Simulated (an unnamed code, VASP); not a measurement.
One calculation of In5TeMo2, two programs

INCAR

```
PREC     = Accurate       # precision mode
ENCUT    = 500            # plane-wave cutoff, eV
EDIFF    = 1E-7           # SCF threshold, eV
ISMEAR   = 0              # smearing method
SIGMA    = 0.2            # smearing width, eV
LREAL    = False          # projectors in reciprocal space
LASPH    = True           # aspherical terms in the spheres
NELM     = 120            # most SCF steps
ALGO     = Normal         # electronic algorithm
ISIF     = 3              # what is computed and relaxed
LWAVE    = False          # write WAVECAR
LCHARG   = False          # write CHGCAR
GGA      = PE             # functional
IBRION   = 2              # ionic algorithm
NSW      = 36             # ionic steps
EDIFFG   = -0.08          # ionic threshold
GGA_COMPAT= False        
NELMIN   = 4
```

File KPOINTS:

```
regular mesh
0
Gamma
  3 3 4
```

The input POSCAR:

```
In5TeMo2
1.0
    7.1406936700      0.0000000000      0.0000000000
   -3.5703468300      6.1840221200      0.0000000000
    0.0000000000      0.0000000000      4.6457002700
In Te Mo
5 1 2
Direct
    0.3333333300      0.6666666700      0.5000000000
    0.6666666700      0.3333333300      0.5000000000
    0.5000000000      0.0000000000      0.0000000000
    0.0000000000      0.5000000000      0.0000000000
    0.5000000000      0.5000000000      0.0000000000
    0.0000000000      0.0000000000      0.0000000000
    0.3333333300      0.6666666700      0.0000000000
    0.6666666700      0.3333333300      0.0000000000
```

Input for the unnamed code:

```yaml
crystal:
  lattice:
    - [7.14069367, 0.0, 0.0]
    - [-3.57034683, 6.18402212, 0.0]
    - [0.0, 0.0, 4.64570027]
  atoms:
    - { symbol: In, position: [0.33333333, 0.66666667, 0.5] }
    - { symbol: In, position: [0.66666667, 0.33333333, 0.5] }
    - { symbol: In, position: [0.5, 0.0, 0.0] }
    - { symbol: In, position: [0.0, 0.5, 0.0] }
    - { symbol: In, position: [0.5, 0.5, 0.0] }
    - { symbol: Te, position: [0.0, 0.0, 0.0] }
    - { symbol: Mo, position: [0.33333333, 0.66666667, 0.0] }
    - { symbol: Mo, position: [0.66666667, 0.33333333, 0.0] }
basis:
  ecutwfc: 420
kpoints:
  mp_grid: { grid: [3, 3, 4] }
hamiltonian:
  xc: pbe
scf:
  occupations: { method: gaussian, width: 0.2 }
  lower_state_search: "off"
output:
  forces: true
  stress: true
  eigenvalues: true
relax:
  adjacent_minimum: "off"
  f_tol: 0.08
  max_steps: 16
  cell: { stress_tol: 0.8 }
```

Alike in both runs: task relaxation of cell and atoms; functional PBE; k mesh 3 × 3 × 4; occupations gaussian, width 0.2 eV; no spin polarisation.

|  | VASP | unnamed code |
| --- | --- | --- |
| version | VASP 6.6.1 | unnamed code |
| potentials or method | VASP PAW PBE potentials, release 64 (In_d, Te, Mo_sv), cutoff 500 eV | scalar-relativistic, plane waves, PAW |
| valence electrons in the cell | 99 | 109 |

```csv
,VASP,unnamed code,unnamed code less VASP
"gap on the k mesh at the Fermi level, each at its own relaxed structure (eV)",none,none,-
relaxed volume (Å³/atom),47.87,47.84,-0.038
relaxed length of the cell vector where the two differ most in proportion (Å),5.369,5.412,+0.0433
```

A gap of «none» marks a metal or a gap that the smearing closes. VASP's potentials hold 99 valence electrons a cell and the unnamed code's 109, so a difference there can come from the potentials and not from the codes.

Neither program's run includes spin-orbit coupling. Noted on VASP's run: the volume moved by over 15 %.

Run times:

|  | unnamed code | VASP |
| --- | --- | --- |
| wall time | 170 s | not given |
| run on | 1 thread | 1 core |
| processor | Arm Neoverse V1 | Intel Xeon 8259CL |
| launch command | `dft run input.yaml --threads 1 --pin off --max-ram 2560MiB --backend cpu --events-out ev --progress --plain --runs-dir out` | `mpirun -np 1 vasp_std > vasp.out` |

Each time is that of a single run on a host shared with other jobs, which can slow it. The unnamed code's time covers its whole relaxation, of 10 steps. The unnamed code was a development build. These times show the scale of the cost.
